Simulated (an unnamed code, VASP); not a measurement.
**One calculation of Na2S, two programs**

```
CELL_PARAMETERS angstrom
0.00000 3.39352 3.39352
3.39352 0.00000 3.39352
3.39352 3.39352 0.00000
ATOMIC_POSITIONS crystal
Na 0.25000 0.25000 0.25000
Na 0.75000 0.75000 0.75000
S 0.00000 0.00000 0.00000
```

Change from the starting cell: strain +0.040 along x and y, +0.040 along z, atoms carried along.

Alike in both runs: task single point; functional PBE; k mesh 6 × 6 × 6; occupations gaussian, width 0.05 eV; no spin polarisation.

```csv
,VASP,unnamed code
version,VASP 6.6.1,unnamed code
potentials or method,"VASP PAW PBE potentials, release 64 (Na_pv, S)","scalar-relativistic, plane waves, PAW"
plane-wave cutoff (eV),500,420
valence electrons in the cell,20,24
```

```tsv
	VASP	unnamed code	unnamed code less VASP
gap on the k mesh at the Fermi level (eV)	2.14	2.14	+0.002
least direct gap on the mesh (eV)	2.14	2.14	+0.002
pressure (GPa)	-2.3	-2.2	+0.02
```

VASP's potentials hold 20 valence electrons a cell and the unnamed code's 24, so a difference there can come from the potentials and not from the codes.

Cost of the runs:

- unnamed code: 1.2 s of wall time on 1 thread of an Arm Neoverse V2, started by `dft run input.yaml --threads 1 --pin off --max-ram 2560MiB --backend cpu --events-out ev --progress --plain --runs-dir out`.

Each run was timed once on a shared host, so it is rough. A run may also have computed things that aren't shown. The unnamed code was a development build. These times show the scale of the cost.
